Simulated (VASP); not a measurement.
# PC3 (Pm-3m) in VASP: notebook

PC3 is run at these levels: PBE; tasks: single point, relaxation of cell and atoms.

Everything below comes from runs of VASP 6.6.1. Logs are shortened: lines on timing, memory, paths and dates and some standing lists are left out, and cuts for length are marked.

## Step 1: The cell of the first run

The structure is cubic, space group Pm-3m (No. 221). Conventional cell: a = 3.258 Å, b = 3.258 Å, c = 3.258 Å, α = 90.00°, β = 90.00°, γ = 90.00°. Within 3.0 Å of P (site symmetry m-3m) lie 12 C at 2.30 Å. C (site symmetry 4/mmm) has 4 P at 2.30 Å and 8 C at 2.30 Å within 3.0 Å.

## Step 2: Single point, PBE

The input, INCAR:

```
SYSTEM = PC3
PREC = Accurate
ENCUT = 600
EDIFF = 1E-6
ISMEAR = 0
SIGMA = 0.1
LREAL = .FALSE.
LASPH = .TRUE.
NELM = 120
ALGO = Normal
ISIF = 2
LWAVE = .FALSE.
LCHARG = .TRUE.
GGA = PE
LELF = .TRUE.
LVHAR = .TRUE.
NBANDS = 16
GGA_COMPAT = .FALSE.
```

The input, KPOINTS:

```
Automatic mesh
0
G
  14 14 14
  0 0 0
```

The input, POSCAR:

```
PC3
1.0
    3.2581448736      0.0000000000      0.0000000000
    0.0000000000      3.2581448736      0.0000000000
    0.0000000000      0.0000000000      3.2581448736
P C
1 3
Direct
    0.0000000000      0.0000000000      0.0000000000
    0.0000000000      0.5000000000      0.5000000000
    0.5000000000      0.0000000000      0.5000000000
    0.5000000000      0.5000000000      0.0000000000
```

Potentials or basis: VASP PAW PBE potentials, release 64 (P, C).

The run is started by

```
> cat potpaw_PBE.64/P/POTCAR potpaw_PBE.64/C/POTCAR > POTCAR
> mpirun -np 1 vasp_std > vasp.out
```

OUTCAR:

```text
SYSTEM = PC3
   PREC = Accurate
   ENCUT = 600
   EDIFF = 1E-6
   ISMEAR = 0
   LREAL = .FALSE.
   LASPH = .TRUE.
   NELM = 120
   ISIF = 2
   GGA = PE

 ion  position               nearest neighbor table
   1  0.000  0.000  0.000-   2 2.30   3 2.30   4 2.30   2 2.30   3 2.30   2 2.30   4 2.30   2 2.30
                             3 2.30   4 2.30   3 2.30   4 2.30
   2  0.000  0.500  0.500-   1 2.30   1 2.30   1 2.30   1 2.30
   3  0.500  0.000  0.500-   1 2.30   1 2.30   1 2.30   1 2.30
   4  0.500  0.500  0.000-   1 2.30   1 2.30   1 2.30   1 2.30

  LATTYP: Found a simple cubic cell.
 ALAT       =     3.2581448736

  Lattice vectors:

 A1 = (   3.2581448736,   0.0000000000,   0.0000000000)
 A2 = (   0.0000000000,   3.2581448736,   0.0000000000)
 A3 = (   0.0000000000,   0.0000000000,   3.2581448736)

Analysis of symmetry for initial positions (statically):
=====================================================================
 Subroutine PRICEL returns:
 Original cell was already a primitive cell.

 Routine SETGRP: Setting up the symmetry group for a
 simple cubic supercell.

 Subroutine GETGRP returns: Found 48 space group operations
 (whereof 48 operations were pure point group operations)
 out of a pool of 48 trial point group operations.

The static configuration has the point symmetry O_h .

Analysis of symmetry for dynamics (positions and initial velocities):
=====================================================================
 Subroutine PRICEL returns:
 Original cell was already a primitive cell.

 Routine SETGRP: Setting up the symmetry group for a
 simple cubic supercell.

 Subroutine GETGRP returns: Found 48 space group operations
 (whereof 48 operations were pure point group operations)
 out of a pool of 48 trial point group operations.

The dynamic configuration has the point symmetry O_h .

 Subroutine INISYM returns: Found 48 space group operations
 (whereof 48 operations are pure point group operations),
 and found     1 'primitive' translations

----------------------------------------------------------------------------------------

                                     Primitive cell

  volume of cell :      34.5869

  direct lattice vectors                    reciprocal lattice vectors
     3.258144874  0.000000000  0.000000000     0.306923123  0.000000000  0.000000000
     0.000000000  3.258144874  0.000000000     0.000000000  0.306923123  0.000000000
     0.000000000  0.000000000  3.258144874     0.000000000  0.000000000  0.306923123

  length of vectors
     3.258144874  3.258144874  3.258144874     0.306923123  0.306923123  0.306923123

  position of ions in fractional coordinates (direct lattice)
     0.000000000  0.000000000  0.000000000
     0.000000000  0.500000000  0.500000000
     0.500000000  0.000000000  0.500000000
     0.500000000  0.500000000  0.000000000

  ion indices of the primitive-cell ions
   primitive index   ion index
                 1           1
                 2           2
                 3           3
                 4           4

----------------------------------------------------------------------------------------

 KPOINTS: Automatic mesh

Automatic generation of k-mesh.
 Grid dimensions read from file:
 generate k-points for:   14   14   14

 Generating k-lattice:

  Cartesian coordinates                     Fractional coordinates (reciprocal lattice)
     0.021923080  0.000000000  0.000000000     0.071428571  0.000000000  0.000000000
     0.000000000  0.021923080  0.000000000     0.000000000  0.071428571  0.000000000
     0.000000000  0.000000000  0.021923080     0.000000000  0.000000000  0.071428571

  Length of vectors
     0.021923080  0.021923080  0.021923080

  Shift w.r.t. Gamma in fractional coordinates (k-lattice)
     0.000000000  0.000000000  0.000000000

 Subroutine IBZKPT returns following result:
 ===========================================

 Found    120 irreducible k-points:

 Following reciprocal coordinates:
            Coordinates               Weight
  0.000000  0.000000  0.000000      1.000000
  0.071429  0.000000  0.000000      6.000000
  0.142857  0.000000  0.000000      6.000000
  0.214286  0.000000  0.000000      6.000000
  0.285714  0.000000  0.000000      6.000000
  0.357143  0.000000  0.000000      6.000000
[... 16 lines left out ...]
  0.285714  0.214286  0.000000     24.000000
  0.357143  0.214286  0.000000     24.000000
 [... further k-points ...]
   k-points           NKPTS =    120   k-points in BZ     NKDIM =    120   number of bands    NBANDS=     16
   number of dos      NEDOS =    301   number of ions     NIONS =      4
   total plane-waves  NPLWV =  21952
   dimension x,y,z NGX =    28 NGY =   28 NGZ =   28
   dimension x,y,z NGXF=    56 NGYF=   56 NGZF=   56
   ions per type =               1   3
   NGX,Y,Z   is equivalent  to a cutoff of  14.29, 14.29, 14.29 a.u.
   NGXF,Y,Z  is equivalent  to a cutoff of  28.57, 28.57, 28.57 a.u.
 SYSTEM =  PC3
   PREC   = accura    normal or accurate (medium, high low for compatibility)
   ISTART =      0    job   : 0-new  1-cont  2-samecut
   ICHARG =      2    charge: 1-file 2-atom 10-const
   ISPIN  =      1    spin polarized calculation?
   LNONCOLLINEAR =      F non collinear calculations
   LSORBIT =      F    spin-orbit coupling
   LASPH  =      T    aspherical Exc in radial PAW
   ENCUT  =  600.0 eV  44.10 Ry    6.64 a.u.   6.51  6.51  6.51*2*pi/ulx,y,z
   NELM   =    120;   NELMIN=  2; NELMDL= -5     # of ELM steps
   EDIFF  = 0.1E-05   stopping-criterion for ELM
   LREAL  =      F    real-space projection
   EDIFFG = 0.1E-04   stopping-criterion for IOM
   NSW    =      0    number of steps for IOM
   IBRION =     -1    ionic relax: 0-MD 1-quasi-New 2-CG
   NFREE  =      0    steps in history (QN), initial steepest desc. (CG)
   ISIF   =      2    stress and relaxation
   ISYM   =      2    0-nonsym 1-usesym 2-fastsym
   POTIM  = 0.5000    time-step for ionic-motion
   TEBEG  =    0.0;   TEEND  =   0.0 temperature during run
   PSTRESS=    0.0 pullay stress
   NELECT =      17.0000    total number of electrons
   NUPDOWN=      -1.0000    fix difference up-down
   EMIN   =  10.00;   EMAX   =-10.00  energy-range for DOS
   EFERMI =   0.00;   METHOD = LEGACY
   ISMEAR =     0;   SIGMA  =   0.10  broadening in eV -4-tet -1-fermi 0-gaus
   EFERMI_NEDOS =   21; number of points for ismear=-14 and -15
   IALGO  =     38    algorithm
   IMIX   =      4    mixing-type and parameters
     AMIX     =   0.40;   BMIX     =  1.00
     AMIX_MAG =   1.60;   BMIX_MAG =  1.00
  volume/ion in A,a.u.               =       8.65        58.35
  Fermi-wavevector in a.u.,A,eV,Ry     =   1.291975  2.441479 22.710833  1.669199
  Thomas-Fermi vector in A             =   2.423712
   LORBIT       =      0    0 simple, 1 ext, 2 COOP (PROOUT), +10 PAW based schemes
   GGA     = PE    functional components
   LHFCALC =     F    Hartree Fock is set to
   AEXX    =    0.0000 exact exchange contribution
   IVDW    =     0    specifies the selected vdW correction
   LEPSILON=     F    determine dielectric tensor
   LRPA    =     F    only Hartree local field effects (RPA)
 non-spin polarized calculation
 Gauss-broadening in eV      SIGMA  =   0.10
  energy-cutoff  :      600.00
  volume of cell :       34.59
 maximum number of plane-waves:      1189
 NGX is ok and might be reduce to    28

 number of electron      17.0000000 magnetization

 Free energy of the ion-electron system (eV)
  ---------------------------------------------------
  ext. energy  EPLUGINS =         0.00000000
  ---------------------------------------------------
  free energy    TOTEN  =       -19.10540410 eV

  energy without entropy =      -19.09551614  energy(sigma->0) =      -19.10046012

 E-fermi :   8.9809     XC(G=0): -12.4446

 val. band max:        8.9800550475   @ k =   0.5000   0.0714   0.0000
 cond. band min:       8.9889314720   @ k =   0.2143   0.1429   0.0000
 fundamental gap:      0.0088764245
 Fermi energy:         8.9808564297

 k-point     1 :       0.0000    0.0000    0.0000
  band No.  band energies     occupation
      1      -9.3108      2.00000
      2       2.2017      2.00000
      3       2.2017      2.00000
      4       2.2344      2.00000
      5       2.2344      2.00000
      6       2.2344      2.00000
[... 8 lines left out ...]
     15      17.5015      0.00000
     16      17.5015      0.00000

 k-point     2 :       0.0714    0.0000    0.0000
  band No.  band energies     occupation
      1      -9.2479      2.00000
      2       0.8705      2.00000
      3       2.2420      2.00000
      4       2.2964      2.00000
      5       2.2964      2.00000
      6       3.0893      2.00000
[... 8 lines left out ...]
     15      17.2755      0.00000
     16      17.3270      0.00000

 k-point     3 :       0.1429    0.0000    0.0000
  band No.  band energies     occupation
      1      -9.0594      2.00000
      2      -0.5232      2.00000
      3       2.3601      2.00000
      4       2.4819      2.00000
      5       2.4819      2.00000
      6       3.4056      2.00000
[... 8 lines left out ...]
     15      16.8074      0.00000
     16      16.9564      0.00000

 k-point     4 :       0.2143    0.0000    0.0000
  band No.  band energies     occupation
      1      -8.7457      2.00000
      2      -1.8583      2.00000
      3       2.5476      2.00000
      4       2.7900      2.00000
      5       2.7900      2.00000
      6       3.6429      2.00000
[... 8 lines left out ...]
     15      16.2573      0.00000
     16      16.4653      0.00000

 k-point     5 :       0.2857    0.0000    0.0000
  band No.  band energies     occupation
      1      -8.3085      2.00000
      2      -3.1044      2.00000
      3       2.7861      2.00000
      4       3.2185      2.00000
      5       3.2185      2.00000
      6       3.8993      2.00000
[... 8 lines left out ...]
     15      15.6741      0.00000
     16      15.8528      0.00000

 k-point     6 :       0.3571    0.0000    0.0000
  band No.  band energies     occupation
      1      -7.7509      2.00000
      2      -4.2458      2.00000
      3       3.0411      2.00000
      4       3.7646      2.00000
      5       3.7646      2.00000
      6       4.1585      2.00000
[... 8 lines left out ...]
     15      15.1093      0.00000
     16      15.1132      0.00000
[... 267 lines left out ...]
 k-point    21 :       0.5000    0.1429    0.0000
  band No.  band energies     occupation
      1      -6.2553      2.00000
      2      -5.7176      2.00000
      3       1.9673      2.00000
      4       2.2621      2.00000
      5       5.4114      2.00000
      6       5.4306      2.00000
[... 8 lines left out ...]
     15      14.2835      0.00000
     16      14.8323      0.00000

 k-point    22 :       0.2143    0.2143    0.0000
  band No.  band energies     occupation
      1      -8.1814      2.00000
      2      -1.4632      2.00000
      3      -1.1815      2.00000
      4       3.1498      2.00000
      5       3.3412      2.00000
      6       6.0050      2.00000
[... 8 lines left out ...]
     15      14.8036      0.00000
     16      17.2136      0.00000

 k-point    23 :       0.2857    0.2143    0.0000
  band No.  band energies     occupation
      1      -7.7449      2.00000
      2      -2.5727      2.00000
      3      -0.9051      2.00000
      4       2.9514      2.00000
      5       3.7660      2.00000
      6       5.4174      2.00000
[... 8 lines left out ...]
     15      14.0625      0.00000
     16      17.0052      0.00000

 k-point    24 :       0.3571    0.2143    0.0000
  band No.  band energies     occupation
      1      -7.1879      2.00000
      2      -3.7039      2.00000
      3      -0.3956      2.00000
      4       2.4118      2.00000
      5       4.3066      2.00000
      6       5.3213      2.00000
[... 8 lines left out ...]
     15      13.3208      0.00000
     16      16.5367      0.00000

 [... further k-points ...]

------------------------ aborting loop because EDIFF is reached ----------------------------------------

  FORCE on cell =-STRESS in cart. coord.  units (eV):
  Direction    XX          YY          ZZ          XY          YZ          ZX
  --------------------------------------------------------------------------------------
  -------------------------------------------------------------------------------------
  Total       -0.0445960     -0.0445960     -0.0445960      0.0000000      0.0000000     -0.0000000
  in kB       -2.0658332     -2.0658332     -2.0658332      0.0000000      0.0000000     -0.0000000
  external PRESSURE =      -2.0658332 kB  Pullay stress =       0.0000000 kB

 VOLUME and BASIS-vectors are now :
 -----------------------------------------------------------------------------
  energy-cutoff  :      600.00
  volume of cell :       34.59
      direct lattice vectors                 reciprocal lattice vectors
     3.258144874  0.000000000  0.000000000     0.306923123  0.000000000  0.000000000
     0.000000000  3.258144874  0.000000000     0.000000000  0.306923123  0.000000000
     0.000000000  0.000000000  3.258144874     0.000000000  0.000000000  0.306923123

 POSITION                                       TOTAL-FORCE (eV/Angst)
 -----------------------------------------------------------------------------------
      0.00000      0.00000      0.00000         0.000000      0.000000      0.000000
      0.00000      1.62907      1.62907         0.000000      0.000000      0.000000
      1.62907      0.00000      1.62907         0.000000      0.000000      0.000000
      1.62907      1.62907      0.00000         0.000000      0.000000      0.000000
 -----------------------------------------------------------------------------------
    total drift:                                0.000000      0.000000      0.000000

  FREE ENERGIE OF THE ION-ELECTRON SYSTEM (eV)
  ---------------------------------------------------
  free  energy   TOTEN  =       -19.1054040972 eV

  energy  without entropy=      -19.0955161363  energy(sigma->0) =      -19.10046012
```

Run time: 33 s. Hardware: 1 thread of Intel Xeon 8481C, shared host; peak memory 0.2 GiB.

Results:

| Quantity | Value |
| --- | --- |
| Free energy | -19.1054 eV |
| Pressure | -0.2 GPa |
| Band gap on the k mesh | zero (an odd number of electrons rules out a gap without spin polarisation) |

Levels at points of the mesh, in eV from the Fermi level:
| k point | band 6 | band 7 | band 8 | band 9 | band 10 | band 11 |
| --- | --- | --- | --- | --- | --- | --- |
| (0.00, 0.00, 0.00) | -6.75 | -4.93 | 1.28 | 1.28 | 1.28 | 2.66 |
| (0.50, 0.00, 0.00) | -3.81 | -3.78 | -3.78 | -1.95 | -0.37 | 3.53 |
| (0.50, 0.50, 0.00) | -1.54 | -1.30 | -1.30 | -1.08 | -0.47 | -0.20 |
| (0.50, 0.50, 0.50) | -8.88 | -8.88 | -7.52 | 4.80 | 4.80 | 4.80 |

Caveat: an odd number of electrons without spin polarisation forces a metal; a magnetic or distorted state may lie lower.

(Continued in part 2 of 2.)

The gap in the log of VASP goes by the Fermi energy; the results here count the filled bands.